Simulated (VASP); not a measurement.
# Si (Fd-3m) in VASP: single point with PBE+D3(BJ)

Aim: the single point of Si with PBE+D3(BJ).

Program: VASP 6.6.1. These are calculated values, not measurements. Logs are shortened: lines on timing, memory, paths and dates and some standing lists are left out, and cuts for length are marked.

## (1) The cell of the first run

Symmetry: Fd-3m, No. 227, cubic system. The conventional cell has a = 5.422 Å, b = 5.422 Å, c = 5.422 Å, α = 90.00°, β = 90.00°, γ = 90.00°. Within 3.1 Å of Si (site symmetry -43m) lie 4 Si at 2.35 Å.

## (2) Single point, PBE+D3(BJ)

Contents of INCAR:

```
PREC = Accurate
ENCUT = 500
EDIFF = 1E-6
ISMEAR = 0
SIGMA = 0.02
LREAL = False
LASPH = True
NELM = 120
ALGO = Normal
ISIF = 2
LWAVE = False
LCHARG = False
GGA = PE
IVDW = 12
NBANDS = 11
GGA_COMPAT = False
```

Contents of KPOINTS:

```
Automatic mesh
0
Gamma
  12 12 12
```

Contents of POSCAR:

```
Si
1.0
    0.0000000000      2.7107602159      2.7107602159
    2.7107602159      0.0000000000      2.7107602159
    2.7107602159      2.7107602159      0.0000000000
Si
2
Direct
    0.5000000000      0.5000000000      0.5000000000
    0.7500000000      0.7500000000      0.7500000000
```

Potentials or basis: VASP PAW PBE potentials, release 64 (Si).

The run is started by

```
$ cat potpaw_PBE.64/Si/POTCAR > POTCAR
$ mpirun -np 1 vasp_std > vasp.out
```

OUTCAR:

```text
PREC = Accurate
   ENCUT = 500
   EDIFF = 1E-6
   ISMEAR = 0
   LREAL = False
   LASPH = True
   NELM = 120
   ISIF = 2
   GGA = PE
   IVDW = 12
 IVDW          = 12

 ion  position               nearest neighbor table
   1  0.500  0.500  0.500-   2 2.35   2 2.35   2 2.35   2 2.35
   2  0.750  0.750  0.750-   1 2.35   1 2.35   1 2.35   1 2.35

  LATTYP: Found a face centered cubic cell.
 ALAT       =     5.4215204318

  Lattice vectors:

 A1 = (   0.0000000000,   2.7107602159,   2.7107602159)
 A2 = (   2.7107602159,   0.0000000000,   2.7107602159)
 A3 = (   2.7107602159,   2.7107602159,   0.0000000000)

Analysis of symmetry for initial positions (statically):
=====================================================================
 Subroutine PRICEL returns:
 Original cell was already a primitive cell.

 Routine SETGRP: Setting up the symmetry group for a
 face centered cubic supercell.

 Subroutine GETGRP returns: Found 48 space group operations
 (whereof 24 operations were pure point group operations)
 out of a pool of 48 trial point group operations.

The static configuration has the point symmetry T_d .
 The point group associated with its full space group is O_h .

Analysis of symmetry for dynamics (positions and initial velocities):
=====================================================================
 Subroutine PRICEL returns:
 Original cell was already a primitive cell.

 Routine SETGRP: Setting up the symmetry group for a
 face centered cubic supercell.

 Subroutine GETGRP returns: Found 48 space group operations
 (whereof 24 operations were pure point group operations)
 out of a pool of 48 trial point group operations.

The dynamic configuration has the point symmetry T_d .
 The point group associated with its full space group is O_h .

 Subroutine INISYM returns: Found 48 space group operations
 (whereof 24 operations are pure point group operations),
 and found     1 'primitive' translations

----------------------------------------------------------------------------------------

                                     Primitive cell

  volume of cell :      39.8385

  direct lattice vectors                    reciprocal lattice vectors
     0.000000000  2.710760216  2.710760216    -0.184450103  0.184450103  0.184450103
     2.710760216  0.000000000  2.710760216     0.184450103 -0.184450103  0.184450103
     2.710760216  2.710760216  0.000000000     0.184450103  0.184450103 -0.184450103

  length of vectors
     3.833593862  3.833593862  3.833593862     0.319476949  0.319476949  0.319476949

  position of ions in fractional coordinates (direct lattice)
     0.500000000  0.500000000  0.500000000
[... 90 lines left out ...]
   NUPDOWN=      -1.0000    fix difference up-down
   EMIN   =  10.00;   EMAX   =-10.00  energy-range for DOS
   EFERMI =   0.00;   METHOD = LEGACY
   ISMEAR =     0;   SIGMA  =   0.02  broadening in eV -4-tet -1-fermi 0-gaus
   EFERMI_NEDOS =   21; number of points for ismear=-14 and -15
   IALGO  =     38    algorithm
   IMIX   =      4    mixing-type and parameters
     AMIX     =   0.40;   BMIX     =  1.00
     AMIX_MAG =   1.60;   BMIX_MAG =  1.00
  volume/ion in A,a.u.               =      19.92       134.42
  Fermi-wavevector in a.u.,A,eV,Ry     =   0.958673  1.811629 12.504482  0.919053
  Thomas-Fermi vector in A             =   2.087801
   LORBIT       =      0    0 simple, 1 ext, 2 COOP (PROOUT), +10 PAW based schemes
   GGA     = PE    functional components
   LHFCALC =     F    Hartree Fock is set to
   AEXX    =    0.0000 exact exchange contribution
   IVDW    =    12    specifies the selected vdW correction
   LEPSILON=     F    determine dielectric tensor
   LRPA    =     F    only Hartree local field effects (RPA)
 non-spin polarized calculation
 Gauss-broadening in eV      SIGMA  =   0.02
  energy-cutoff  :      500.00
  volume of cell :       39.84
 maximum number of plane-waves:      1036
   NGX = 13   NGY = 13   NGZ = 13

 number of electron       8.0000001 magnetization

 Free energy of the ion-electron system (eV)
  ---------------------------------------------------
  ext. energy  EPLUGINS =         0.00000000
  ---------------------------------------------------
  free energy    TOTEN  =       -10.84192440 eV

  energy without entropy =      -10.84192440  energy(sigma->0) =      -10.84192440

 E-fermi :   6.0241     XC(G=0):  -9.4293

 val. band max:        5.8769695419   @ k =   0.0000   0.0000   0.0000
 cond. band min:       6.4407343648   @ k =   0.4167   0.4167   0.0000
 fundamental gap:      0.5637648230
 Fermi energy:         6.0241427807

 k-point     1 :       0.0000    0.0000    0.0000
  band No.  band energies     occupation
      1      -6.1153      2.00000
      2       5.8770      2.00000
      3       5.8770      2.00000
      4       5.8770      2.00000
      5       8.4450      0.00000
      6       8.4450      0.00000
      7       8.4450      0.00000
      8       9.3094      0.00000
      9      13.5998      0.00000
     10      13.5998      0.00000
     11      13.8568      0.00000
[... 309 lines left out ...]
 k-point    24 :      -0.4167    0.1667    0.0000
  band No.  band energies     occupation
      1      -3.4964      2.00000
      2      -0.9049      2.00000
      3       2.8776      2.00000
      4       4.2800      2.00000
      5       8.0682      0.00000
      6       9.9584      0.00000
      7      10.2765      0.00000
      8      13.8761      0.00000
      9      14.4597      0.00000
     10      14.6739      0.00000
     11      17.0714      0.00000

 [... further k-points ...]

------------------------ aborting loop because EDIFF is reached ----------------------------------------

 Edisp (eV)   -0.63149

 E8    (eV) :    -0.2618

  FORCE on cell =-STRESS in cart. coord.  units (eV):
  Direction    XX          YY          ZZ          XY          YZ          ZX
  --------------------------------------------------------------------------------------
  -------------------------------------------------------------------------------------
  Total      -0.02004    -0.02004    -0.02004     0.00000     0.00000     0.00000
  in kB      -0.80581    -0.80581    -0.80581     0.00000     0.00000     0.00000
  external pressure =       -0.81 kB  Pullay stress =        0.00 kB

 VOLUME and BASIS-vectors are now :
 -----------------------------------------------------------------------------
  energy-cutoff  :      500.00
  volume of cell :       39.84
      direct lattice vectors                 reciprocal lattice vectors
     0.000000000  2.710760216  2.710760216    -0.184450103  0.184450103  0.184450103
     2.710760216  0.000000000  2.710760216     0.184450103 -0.184450103  0.184450103
     2.710760216  2.710760216  0.000000000     0.184450103  0.184450103 -0.184450103

 POSITION                                       TOTAL-FORCE (eV/Angst)
 -----------------------------------------------------------------------------------
      2.71076      2.71076      2.71076         0.000000      0.000000      0.000000
      4.06614      4.06614      4.06614        -0.000000     -0.000000     -0.000000
 -----------------------------------------------------------------------------------
    total drift:                                0.000000      0.000000     -0.000000

  FREE ENERGIE OF THE ION-ELECTRON SYSTEM (eV)
  ---------------------------------------------------
  free  energy   TOTEN  =       -11.4734100528 eV

  energy  without entropy=      -11.4734100528  energy(sigma->0) =      -11.47341005
```

OSZICAR:

```text
N       E                     dE             d eps       ncg     rms          rms(c)
DAV:   1     0.794829667983E+01    0.79483E+01   -0.32559E+03  1584   0.576E+02
DAV:   2    -0.104776347255E+02   -0.18426E+02   -0.17664E+02  2070   0.851E+01
DAV:   3    -0.110209099597E+02   -0.54328E+00   -0.54085E+00  2067   0.130E+01
DAV:   4    -0.110249391557E+02   -0.40292E-02   -0.40284E-02  1887   0.136E+00
DAV:   5    -0.110249769744E+02   -0.37819E-04   -0.37818E-04  2034   0.124E-01    0.491E+00
DAV:   6    -0.108980907424E+02    0.12689E+00   -0.72741E-02  1788   0.111E+00    0.300E+00
DAV:   7    -0.108404530242E+02    0.57638E-01   -0.13939E-01  1816   0.164E+00    0.188E-01
DAV:   8    -0.108416973063E+02   -0.12443E-02   -0.60667E-03  1799   0.420E-01    0.815E-02
DAV:   9    -0.108418984789E+02   -0.20117E-03   -0.19111E-04  1987   0.850E-02    0.604E-02
DAV:  10    -0.108419239300E+02   -0.25451E-04   -0.22160E-05  1892   0.271E-02    0.614E-03
DAV:  11    -0.108419244043E+02   -0.47434E-06   -0.20250E-06  1938   0.739E-03
   1 F= -.11473410E+02 E0= -.11473410E+02  d E =-.595677E-28
```

stdout:

```text
POSCAR found type information on POSCAR Si
 POSCAR found :  1 types and       2 ions
 scaLAPACK will be used
 LDA part: xc-table for (Slater+PW92), standard interpolation
 POSCAR, INCAR and KPOINTS ok, starting setup
 FFT: planning ... GRIDC
 FFT: planning ... GRID_SOFT
 FFT: planning ... GRID
 WAVECAR not read
 entering main loop
```

Run time: 19 s. Hardware: 1 thread of Intel Xeon 8481C, shared host; peak memory 0.17 GiB.

What came out:

```
Free energy                : -11.4734 eV
Pressure                   : -0.1 GPa
Band gap on the k mesh     : 0.56 eV (least direct gap 2.57 eV)
Dispersion energy per atom : -0.316 eV
```

Levels at points of the mesh, in eV from the valence-band top:
| k point | band 1 | band 2 | band 3 | band 4 | band 5 | band 6 | band 7 | band 8 |
| --- | --- | --- | --- | --- | --- | --- | --- | --- |
| (0.00, 0.00, 0.00) | -11.99 | 0.00 | 0.00 | 0.00 | 2.57 | 2.57 | 2.57 | 3.43 |
| (0.50, 0.00, 0.00) | -9.65 | -6.99 | -1.20 | -1.20 | 1.56 | 3.34 | 3.34 | 7.74 |
| (0.50, 0.50, 0.00) | -7.83 | -7.83 | -2.86 | -2.86 | 0.70 | 0.70 | 10.16 | 10.16 |

A k mesh can miss the band edges. As with any semilocal functional, this PBE gap is likely too small.
